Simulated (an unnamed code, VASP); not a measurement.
**Two plane-wave programs on W**

```
W
1.0
     0.00000   -1.98627   -1.98627
     0.00000    1.98627   -1.98627
     3.97254    0.00000    0.00000
W
2
Direct
  0.51017 0.48983 0.49315
  0.98983 0.01017 0.00685
```

Change from the starting cell: mode 4 frozen in at -0.040 Å and mode 6 at -0.027 Å (largest displacements).

Alike in both runs: task single point; functional LDA; k mesh 16 × 16 × 12; occupations gaussian, width 0.15 eV; no spin polarisation.

|  | VASP | unnamed code |
| --- | --- | --- |
| version | VASP 6.6.1 | unnamed code |
| potentials or method | VASP PAW LDA potentials, release 64 (W_sv) | scalar-relativistic, plane waves, PAW |
| plane-wave cutoff (eV) | 520 | 420 |
| valence electrons in the cell | 28 | 28 |

```tsv
	VASP	unnamed code	unnamed code less VASP
gap on the k mesh at the Fermi level (eV)	none	none	-
pressure (GPa)	2.7	0.8	-1.89
traceless stress, the component that is largest in VASP (GPa)	-0.98	-1.00	-0.019
rms of the force components (eV/Å)	0.531	0.519	-0.0118
```

LDA's correlation is that of Perdew and Zunger in VASP and of Perdew and Wang (1992) in the unnamed code. Atom by atom the forces differ by 0.012 eV/Å (rms over components). A gap of «none» marks a metal or a gap that the smearing closes.

Spin-orbit coupling is off throughout.

Cost of the runs:

- unnamed code: 5.3 s of wall time on 2 threads of an Intel Xeon 6975P-C (Granite Rapids), started by `dft run input.yaml --threads 2 --pin off --max-ram 4096MiB --backend cpu --events-out ev --progress --plain --runs-dir out`.

Each time is that of a single run on a shared host, so it is rough. A run may also have computed things that aren't shown. The unnamed code was a development build.
